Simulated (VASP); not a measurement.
# CuPd (Pm-3m) in VASP: notebook, part 2 of 2

VASP 6.6.1. The steps go on from the part before.

## (5) Single point, LDA

This run uses another cell than the first one, of 12.58 Å³/atom.

The input, INCAR:

```
  ALGO = Normal
  EDIFF = 1E-6
  ENCUT = 600
  GGA_COMPAT = False
  ISIF = 2
  ISMEAR = -1
  LASPH = True
  LCHARG = False
  LREAL = False
  LWAVE = False
  NBANDS = 18
  NELM = 120
  PREC = Accurate
  SIGMA = 0.15
```

The input, KPOINTS:

```
k-points
0
Gamma
  14 14 14
```

The input, POSCAR:

```
CuPd
1.0
    2.9304415474      0.0000000000      0.0000000000
    0.0000000000      2.9304415474      0.0000000000
    0.0000000000      0.0000000000      2.9304415474
Cu Pd
1 1
Direct
    0.0000000000      0.0000000000      0.0000000000
    0.5000000000      0.5000000000      0.5000000000
```

Potentials or basis: VASP PAW LDA potentials, release 64 (Cu, Pd).

Command:

```
$ cat potpaw_LDA.64/Cu/POTCAR potpaw_LDA.64/Pd/POTCAR > POTCAR
$ mpirun -np 1 vasp_std > vasp.out
```

OUTCAR:

```text
EDIFF = 1E-6
   ENCUT = 600
   ISIF = 2
   ISMEAR = -1
   LASPH = True
   LREAL = False
   NELM = 120
   PREC = Accurate

 ion  position               nearest neighbor table
   1  0.000  0.000  0.000-   2 2.54   2 2.54   2 2.54   2 2.54   2 2.54   2 2.54   2 2.54   2 2.54

   2  0.500  0.500  0.500-   1 2.54   1 2.54   1 2.54   1 2.54   1 2.54   1 2.54   1 2.54   1 2.54

  LATTYP: Found a simple cubic cell.
 ALAT       =     2.9304415474

  Lattice vectors:

 A1 = (   2.9304415474,   0.0000000000,   0.0000000000)
 A2 = (   0.0000000000,   2.9304415474,   0.0000000000)
 A3 = (   0.0000000000,   0.0000000000,   2.9304415474)

Analysis of symmetry for initial positions (statically):
=====================================================================
 Subroutine PRICEL returns:
 Original cell was already a primitive cell.

 Routine SETGRP: Setting up the symmetry group for a
 simple cubic supercell.

 Subroutine GETGRP returns: Found 48 space group operations
 (whereof 48 operations were pure point group operations)
 out of a pool of 48 trial point group operations.

The static configuration has the point symmetry O_h .

Analysis of symmetry for dynamics (positions and initial velocities):
=====================================================================
 Subroutine PRICEL returns:
 Original cell was already a primitive cell.

 Routine SETGRP: Setting up the symmetry group for a
 simple cubic supercell.

 Subroutine GETGRP returns: Found 48 space group operations
 (whereof 48 operations were pure point group operations)
 out of a pool of 48 trial point group operations.

The dynamic configuration has the point symmetry O_h .

 Subroutine INISYM returns: Found 48 space group operations
 (whereof 48 operations are pure point group operations),
 and found     1 'primitive' translations

----------------------------------------------------------------------------------------

                                     Primitive cell

[... 107 lines left out ...]
   IALGO  =     38    algorithm
   IMIX   =      4    mixing-type and parameters
     AMIX     =   0.40;   BMIX     =  1.00
     AMIX_MAG =   1.60;   BMIX_MAG =  1.00
  volume/ion in A,a.u.               =      12.58        84.91
  Fermi-wavevector in a.u.,A,eV,Ry     =   1.541280  2.912597 32.321237  2.375544
  Thomas-Fermi vector in A             =   2.647248
   LORBIT       =      0    0 simple, 1 ext, 2 COOP (PROOUT), +10 PAW based schemes
   GGA     = CA    functional components
   LHFCALC =     F    Hartree Fock is set to
   AEXX    =    0.0000 exact exchange contribution
   IVDW    =     0    specifies the selected vdW correction
   LEPSILON=     F    determine dielectric tensor
   LRPA    =     F    only Hartree local field effects (RPA)
 non-spin polarized calculation
  energy-cutoff  :      600.00
  volume of cell :       25.17
 maximum number of plane-waves:       861
 NGX is ok and might be reduce to    24

 number of electron      21.0000001 magnetization

 Free energy of the ion-electron system (eV)
  ---------------------------------------------------
  ext. energy  EPLUGINS =         0.00000000
  ---------------------------------------------------
  free energy    TOTEN  =       -11.47496021 eV

  energy without entropy =      -11.37615189  energy(sigma->0) =      -11.42555605

 E-fermi :   9.1260     XC(G=0): -13.6486

 val. band max:        9.0645249993   @ k =   0.3571   0.2143   0.2143
 cond. band min:       9.2134941854   @ k =   0.5000   0.2857   0.0000
 fundamental gap:      0.1489691861
 Fermi energy:         9.1260411386

 k-point     1 :       0.0000    0.0000    0.0000
  band No.  band energies     occupation
      1       0.7895      2.00000
      2       4.0624      2.00000
      3       4.0624      2.00000
      4       6.3339      2.00000
      5       6.3339      2.00000
      6       6.3339      2.00000
[... 481 lines left out ...]
      5       6.4120      2.00000
      6       6.4154      2.00000
[... 10 lines left out ...]
     17      28.4371      0.00000
     18      29.1880      0.00000

 [... further k-points ...]

------------------------ aborting loop because EDIFF is reached ----------------------------------------

  FORCE on cell =-STRESS in cart. coord.  units (eV):
  Direction    XX          YY          ZZ          XY          YZ          ZX
  --------------------------------------------------------------------------------------
  -------------------------------------------------------------------------------------
  Total        0.0769274      0.0769274      0.0769274      0.0000000     -0.0000000      0.0000000
  in kB        4.8977017      4.8977017      4.8977017      0.0000000     -0.0000000      0.0000000
  external PRESSURE =       4.8977017 kB  Pullay stress =       0.0000000 kB

 VOLUME and BASIS-vectors are now :
 -----------------------------------------------------------------------------
  energy-cutoff  :      600.00
  volume of cell :       25.17
      direct lattice vectors                 reciprocal lattice vectors
     2.930441547  0.000000000  0.000000000     0.341245503  0.000000000  0.000000000
     0.000000000  2.930441547  0.000000000     0.000000000  0.341245503  0.000000000
     0.000000000  0.000000000  2.930441547     0.000000000  0.000000000  0.341245503

 POSITION                                       TOTAL-FORCE (eV/Angst)
 -----------------------------------------------------------------------------------
      0.00000      0.00000      0.00000         0.000000      0.000000      0.000000
      1.46522      1.46522      1.46522         0.000000      0.000000      0.000000
 -----------------------------------------------------------------------------------
    total drift:                                0.000000      0.000000     -0.000000

  FREE ENERGIE OF THE ION-ELECTRON SYSTEM (eV)
  ---------------------------------------------------
  free  energy   TOTEN  =       -11.4749602060 eV

  energy  without entropy=      -11.3761518858  energy(sigma->0) =      -11.42555605
```

OSZICAR:

```text
N       E                     dE             d eps       ncg     rms          rms(c)
DAV:   1     0.124436142564E+03    0.12444E+03   -0.11484E+04  4856   0.192E+03
DAV:   2    -0.768530675872E+01   -0.13212E+03   -0.12336E+03  4372   0.304E+02
DAV:   3    -0.128638000494E+02   -0.51785E+01   -0.50111E+01  4950   0.705E+01
DAV:   4    -0.129495714476E+02   -0.85771E-01   -0.85688E-01  5614   0.733E+00
DAV:   5    -0.129521073483E+02   -0.25359E-02   -0.25358E-02  5816   0.125E+00    0.138E+01
DAV:   6    -0.137464435600E+02   -0.79434E+00   -0.22493E+01  4600   0.166E+02    0.989E+00
DAV:   7    -0.115078746081E+02    0.22386E+01   -0.49827E+00  5542   0.944E+01    0.272E+00
DAV:   8    -0.114866531305E+02    0.21221E-01   -0.29052E-01  5946   0.879E+00    0.197E+00
DAV:   9    -0.114760304690E+02    0.10623E-01   -0.50073E-03  6614   0.993E-01    0.303E-01
DAV:  10    -0.114751652335E+02    0.86524E-03   -0.65770E-03  5070   0.371E+00    0.124E-01
DAV:  11    -0.114749712737E+02    0.19396E-03   -0.63504E-04  6534   0.975E-01    0.281E-02
DAV:  12    -0.114749604125E+02    0.10861E-04   -0.36144E-05  6716   0.220E-01    0.803E-03
DAV:  13    -0.114749602060E+02    0.20642E-06   -0.44416E-06  4520   0.643E-02
   1 F= -.11474960E+02 E0= -.11425556E+02  d E =-.988083E-01
```

It took 26 s on 1 thread of Intel Xeon (Emerald Rapids), shared host; peak memory 0.18 GiB.

What came out:

* Free energy: -11.4750 eV
* Pressure: 0.5 GPa
* Band gap on the k mesh: zero (an odd number of electrons rules out a gap without spin polarisation)

Levels at points of the mesh, in eV from the Fermi level:
| k point | band 9 | band 10 | band 11 | band 12 | band 13 | band 14 |
| --- | --- | --- | --- | --- | --- | --- |
| (0.00, 0.00, 0.00) | -0.26 | -0.26 | -0.26 | 9.02 | 9.02 | 9.02 |
| (0.50, 0.00, 0.00) | -1.90 | -1.22 | -0.79 | 1.07 | 14.84 | 16.37 |
| (0.50, 0.50, 0.00) | -0.10 | -0.10 | 0.63 | 0.63 | 7.11 | 7.16 |
| (0.50, 0.50, 0.50) | -0.31 | -0.31 | 6.50 | 8.07 | 8.07 | 8.07 |

## (6) Single point, LDA

This run uses another cell than the first one, of 12.62 Å³/atom.

The input, INCAR:

```
ALGO = Normal ; EDIFF = 1E-6
ENCUT = 600 ; GGA = CA
GGA_COMPAT = False ; ISIF = 2
ISMEAR = 0 ; LASPH = True
LCHARG = False ; LREAL = False
LWAVE = False ; NBANDS = 18
NELM = 120 ; PREC = Accurate
SIGMA = 0.1
```

The input, KPOINTS:

```
k-points
0
Gamma
  6 6 6
```

The input, POSCAR:

```
CuPd
1.0
    2.9329858555      0.0000000000      0.0000000000
    0.0000000000      2.9329858555      0.0000000000
    0.0000000000      0.0000000000      2.9329858555
Cu Pd
1 1
Direct
    0.0000000000      0.0000000000      0.0000000000
    0.5000000000      0.5000000000      0.5000000000
```

Potentials or basis: VASP PAW LDA potentials, release 64 (Cu, Pd).

Command:

```
$ cat potpaw_LDA.64/Cu/POTCAR potpaw_LDA.64/Pd/POTCAR > POTCAR
$ mpirun -np 1 vasp_std > vasp.out
```

OUTCAR:

```text
EDIFF = 1E-6
   ENCUT = 600
   GGA = CA
   ISIF = 2
   ISMEAR = 0
   LASPH = True
   LREAL = False
   NELM = 120
   PREC = Accurate

 ion  position               nearest neighbor table
   1  0.000  0.000  0.000-   2 2.54   2 2.54   2 2.54   2 2.54   2 2.54   2 2.54   2 2.54   2 2.54

   2  0.500  0.500  0.500-   1 2.54   1 2.54   1 2.54   1 2.54   1 2.54   1 2.54   1 2.54   1 2.54

  LATTYP: Found a simple cubic cell.
 ALAT       =     2.9329858555

  Lattice vectors:

 A1 = (   2.9329858555,   0.0000000000,   0.0000000000)
 A2 = (   0.0000000000,   2.9329858555,   0.0000000000)
 A3 = (   0.0000000000,   0.0000000000,   2.9329858555)

Analysis of symmetry for initial positions (statically):
=====================================================================
 Subroutine PRICEL returns:
 Original cell was already a primitive cell.

 Routine SETGRP: Setting up the symmetry group for a
 simple cubic supercell.

 Subroutine GETGRP returns: Found 48 space group operations
 (whereof 48 operations were pure point group operations)
 out of a pool of 48 trial point group operations.

The static configuration has the point symmetry O_h .

Analysis of symmetry for dynamics (positions and initial velocities):
=====================================================================
 Subroutine PRICEL returns:
 Original cell was already a primitive cell.

 Routine SETGRP: Setting up the symmetry group for a
 simple cubic supercell.

 Subroutine GETGRP returns: Found 48 space group operations
 (whereof 48 operations were pure point group operations)
 out of a pool of 48 trial point group operations.

The dynamic configuration has the point symmetry O_h .

 Subroutine INISYM returns: Found 48 space group operations
 (whereof 48 operations are pure point group operations),
 and found     1 'primitive' translations

----------------------------------------------------------------------------------------

[... 105 lines left out ...]
   IMIX   =      4    mixing-type and parameters
     AMIX     =   0.40;   BMIX     =  1.00
     AMIX_MAG =   1.60;   BMIX_MAG =  1.00
  volume/ion in A,a.u.               =      12.62        85.13
  Fermi-wavevector in a.u.,A,eV,Ry     =   1.539943  2.910070 32.265186  2.371424
  Thomas-Fermi vector in A             =   2.646100
   LORBIT       =      0    0 simple, 1 ext, 2 COOP (PROOUT), +10 PAW based schemes
   GGA     = CA    functional components
   LHFCALC =     F    Hartree Fock is set to
   AEXX    =    0.0000 exact exchange contribution
   IVDW    =     0    specifies the selected vdW correction
   LEPSILON=     F    determine dielectric tensor
   LRPA    =     F    only Hartree local field effects (RPA)
 non-spin polarized calculation
 Gauss-broadening in eV      SIGMA  =   0.10
  energy-cutoff  :      600.00
  volume of cell :       25.23
 maximum number of plane-waves:       868
 NGX is ok and might be reduce to    24

 number of electron      21.0000002 magnetization

 Free energy of the ion-electron system (eV)
  ---------------------------------------------------
  ext. energy  EPLUGINS =         0.00000000
  ---------------------------------------------------
  free energy    TOTEN  =       -11.42637274 eV

  energy without entropy =      -11.42548847  energy(sigma->0) =      -11.42593060

 E-fermi :   9.1880     XC(G=0): -13.6246

 val. band max:        9.0573722179   @ k =   0.5000   0.5000   0.0000
 cond. band min:       9.3522143269   @ k =   0.3333   0.3333   0.1667
 fundamental gap:      0.2948421090
 Fermi energy:         9.1880066611

 k-point     1 :       0.0000    0.0000    0.0000
  band No.  band energies     occupation
      1       0.7683      2.00000
      2       4.0795      2.00000
      3       4.0795      2.00000
      4       6.3642      2.00000
      5       6.3642      2.00000
      6       6.3642      2.00000
[... 397 lines left out ...]
      5       6.1437      2.00000
      6       6.1437      2.00000
[... 10 lines left out ...]
     17      18.7272      0.00000
     18      20.6001      0.00000

------------------------ aborting loop because EDIFF is reached ----------------------------------------

  FORCE on cell =-STRESS in cart. coord.  units (eV):
  Direction    XX          YY          ZZ          XY          YZ          ZX
  --------------------------------------------------------------------------------------
  -------------------------------------------------------------------------------------
  Total        0.0956984      0.0956984      0.0956984     -0.0000000      0.0000000     -0.0000000
  in kB        6.0769485      6.0769485      6.0769485     -0.0000000      0.0000000     -0.0000000
  external PRESSURE =       6.0769485 kB  Pullay stress =       0.0000000 kB

 VOLUME and BASIS-vectors are now :
 -----------------------------------------------------------------------------
  energy-cutoff  :      600.00
  volume of cell :       25.23
      direct lattice vectors                 reciprocal lattice vectors
     2.932985856  0.000000000  0.000000000     0.340949479  0.000000000  0.000000000
     0.000000000  2.932985856  0.000000000     0.000000000  0.340949479  0.000000000
     0.000000000  0.000000000  2.932985856     0.000000000  0.000000000  0.340949479

 POSITION                                       TOTAL-FORCE (eV/Angst)
 -----------------------------------------------------------------------------------
      0.00000      0.00000      0.00000         0.000000      0.000000      0.000000
      1.46649      1.46649      1.46649         0.000000      0.000000      0.000000
 -----------------------------------------------------------------------------------
    total drift:                                0.000000      0.000000     -0.000000

  FREE ENERGIE OF THE ION-ELECTRON SYSTEM (eV)
  ---------------------------------------------------
  free  energy   TOTEN  =       -11.4263727422 eV

  energy  without entropy=      -11.4254884651  energy(sigma->0) =      -11.42593060
```

OSZICAR:

```text
N       E                     dE             d eps       ncg     rms          rms(c)
DAV:   1     0.125624643204E+03    0.12562E+03   -0.11701E+04   778   0.196E+03
DAV:   2    -0.767185937777E+01   -0.13330E+03   -0.12475E+03   726   0.301E+02
DAV:   3    -0.127456601625E+02   -0.50738E+01   -0.49394E+01   816   0.714E+01
DAV:   4    -0.128325699969E+02   -0.86910E-01   -0.86832E-01   898   0.739E+00
DAV:   5    -0.128358035884E+02   -0.32336E-02   -0.32334E-02  1016   0.145E+00    0.135E+01
DAV:   6    -0.134249525227E+02   -0.58915E+00   -0.20005E+01   758   0.155E+02    0.937E+00
DAV:   7    -0.114644184413E+02    0.19605E+01   -0.46149E+00   908   0.936E+01    0.290E+00
DAV:   8    -0.114364682383E+02    0.27950E-01   -0.25994E-01   902   0.614E+00    0.203E+00
DAV:   9    -0.114281189762E+02    0.83493E-02   -0.98870E-03   932   0.106E+00    0.352E-01
DAV:  10    -0.114264289041E+02    0.16901E-02   -0.77231E-03   796   0.361E+00    0.782E-02
DAV:  11    -0.114263994294E+02    0.29475E-04   -0.45265E-04  1134   0.383E-01    0.422E-02
DAV:  12    -0.114263748268E+02    0.24603E-04   -0.11543E-04   946   0.407E-01    0.130E-02
DAV:  13    -0.114263727880E+02    0.20388E-05   -0.11507E-05   918   0.401E-02    0.293E-03
DAV:  14    -0.114263727422E+02    0.45749E-07   -0.46636E-07   398   0.324E-02
   1 F= -.11426373E+02 E0= -.11425931E+02  d E =-.884277E-03
```

It took 6.9 s on 1 thread of Intel Xeon 8481C, shared host; peak memory 0.13 GiB.

Results:

```
Free energy            : -11.4264 eV
Pressure               : 0.6 GPa
Band gap on the k mesh : zero (an odd number of electrons rules out a gap without spin polarisation)
```

## (7) Summary

```tsv
cell	k mesh	smearing	gap on the mesh (eV)	pressure (GPa)
a = 2.896 Å, 2 atoms	14 × 14 × 14	fermi-dirac 0.15 eV	none	8.6
a = 2.950 Å, 2 atoms	14 × 14 × 14	fermi-dirac 0.15 eV	none	-3.2
a = 2.988 Å, 2 atoms	6 × 6 × 6	gaussian 0.1 eV	none	-9.5
a = 2.930 Å, 2 atoms	14 × 14 × 14	fermi-dirac 0.15 eV	none	0.5
a = 2.933 Å, 2 atoms	6 × 6 × 6	gaussian 0.1 eV	none	0.6
```

Alike in all rows: task single point; level LDA; potentials or basis VASP PAW LDA potentials, release 64 (Cu, Pd); no spin polarisation; cutoff (eV) 600.

Caveats: the cell stands under tension (at least some runs); the cell stands under pressure (at least some runs).

Total energies depend on the potentials used, so only differences within one code and one set of settings carry meaning.

The gap in the log of VASP goes by the Fermi energy; the results here count the filled bands.